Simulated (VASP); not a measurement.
Write the native input for VASP 6.6.1 that does the following.

```
Task                   : single point
Functional             : LDA
Potentials or basis    : VASP PAW LDA potentials, release 64 (Si, O)
Cutoff                 : 600 eV
k mesh                 : 6 × 4 × 6
Occupations            : gaussian, width 0.02 eV
Spin                   : no spin polarisation
Dipole correction      : no
Further INCAR settings : ALGO = Normal; EDIFF = 1e-06; NBANDS = 44
```

The structure of SiO2 lies in POSCAR:

```
SiO2
1.0
    4.8974030978      0.0000000000     -0.0224481969
    0.0000000000      8.1353931558      0.0000000000
   -2.4284640608      0.0000000000      4.4124183300
Si O
4 8
Direct
    0.5666148693      0.9384467897      0.3275651815
    0.4333851307      0.4384467897      0.6724348185
    0.2390655314      0.0640532728      0.6724645608
    0.7609344686      0.5640532728      0.3275354392
    0.8705578277      0.0532864655      0.4386094059
    0.1294421723      0.5532864655      0.5613905941
    0.3014884167      0.0012583969      0.0000215667
    0.5680332611      0.4492061734      0.4385698624
    0.3460728631      0.2512499017      0.6921392617
    0.6985115833      0.5012583969      0.9999784333
    0.4319667389      0.9492061734      0.5614301376
    0.6539271369      0.7512499017      0.3078607383
```

The input as run:

INCAR

```
PREC = Accurate
ENCUT = 600
EDIFF = 1E-6
ISMEAR = 0
SIGMA = 0.02
LREAL = False
LASPH = True
NELM = 120
ALGO = Normal
ISIF = 2
LWAVE = False
LCHARG = False
GGA = CA
NBANDS = 44
GGA_COMPAT = False
```

KPOINTS

```
Automatic mesh
0
Gamma
  6 4 6
```

Potentials or basis: VASP PAW LDA potentials, release 64 (Si, O).

Run with:

```console
$ cat potpaw_LDA.64/Si/POTCAR potpaw_LDA.64/O/POTCAR > POTCAR
$ mpirun -np 1 vasp_std > vasp.out
```

Results of the run:

| Property | Result |
| --- | --- |
| Pressure | 0.1 GPa |
| Largest force | 0.026 eV/Å |
| Band gap on the k mesh | 5.55 eV |

Run time: 17 min on 1 thread of Intel Xeon 8259CL (shared host), peak memory 0.52 GiB.
